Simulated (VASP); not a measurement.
Input of a VASP 6.6.1 run:

The input POSCAR:

```
SnO2
1.0
    2.7824250815     -1.6065009053      0.0255196910
    2.7824250815      1.6065009053      0.0255196910
   -1.9314187547      0.0000000000      8.3212731504
Sn O
2 4
Direct
    0.2500501834      0.2500501834      0.7499876472
    0.7499498166      0.7499498166      0.2500123528
   -0.1219440635     -0.1219440635      0.6340049763
    1.1219440635      1.1219440635      0.3659950237
    0.6220443179      0.6220443179      0.8659719747
    0.3779556821      0.3779556821      0.1340280253
```

INCAR.step1

```
  PREC = Accurate
  ENCUT = 660
  ISMEAR = -1
  SIGMA = 0.03
  LREAL = False
  LASPH = True
  NELM = 120
  NBANDS = 35
  GGA = PE
  ALGO = Normal
  EDIFF = 1E-5
  LWAVE = True
  LCHARG = False
  GGA_COMPAT = False
```

File INCAR.step2:

```
  PREC = Accurate
  ENCUT = 660
  EDIFF = 1E-6
  ISMEAR = -1
  SIGMA = 0.03
  LREAL = False
  LASPH = True
  NELM = 120
  ALGO = Normal
  ISIF = 2
  LWAVE = False
  LCHARG = True
  METAGGA = R2SCAN
  LMIXTAU = True
  LUSE_VDW = True
  IVDW_NL = 2
  BPARAM = 11.95
  CPARAM = 0.0093
  LELF = True
  LVHAR = True
  NBANDS = 35
  ISTART = 1
  GGA_COMPAT = False
```

KPOINTS

```
regular mesh
0
Gamma
  8 8 4
```

Potentials or basis: VASP PAW PBE potentials, release 64 (Sn_d, O).

Run with:

```bash
$ cat potpaw_PBE.64/Sn_d/POTCAR potpaw_PBE.64/O/POTCAR > POTCAR
$ cp INCAR.step1 INCAR
$ mpirun -np 1 vasp_std > vasp.out
$ cp INCAR.step2 INCAR
$ mpirun -np 1 vasp_std > vasp.out
```

**Question.** What does it give for the largest force?

**Answer.** 0.087 eV/Å.

**Question.** What does it give for the pressure?

**Answer.** 1.1 GPa.

Forces in eV/Å, atoms in the order of the input:
```
Sn   0.000  0.000  0.000
Sn   0.000  0.000  0.000
O    0.001  0.000 -0.087
O   -0.001  0.000  0.087
O   -0.001  0.000  0.087
O    0.001  0.000 -0.087
```

Caveat: the PAW data sets were made with another functional, which shifts forces and pressure a little.

Timing: a run of the VASP calculation behind this (6 atoms in its input) took 11 min on one MPI rank of AMD EPYC (Zen 5). The host was shared with other jobs.
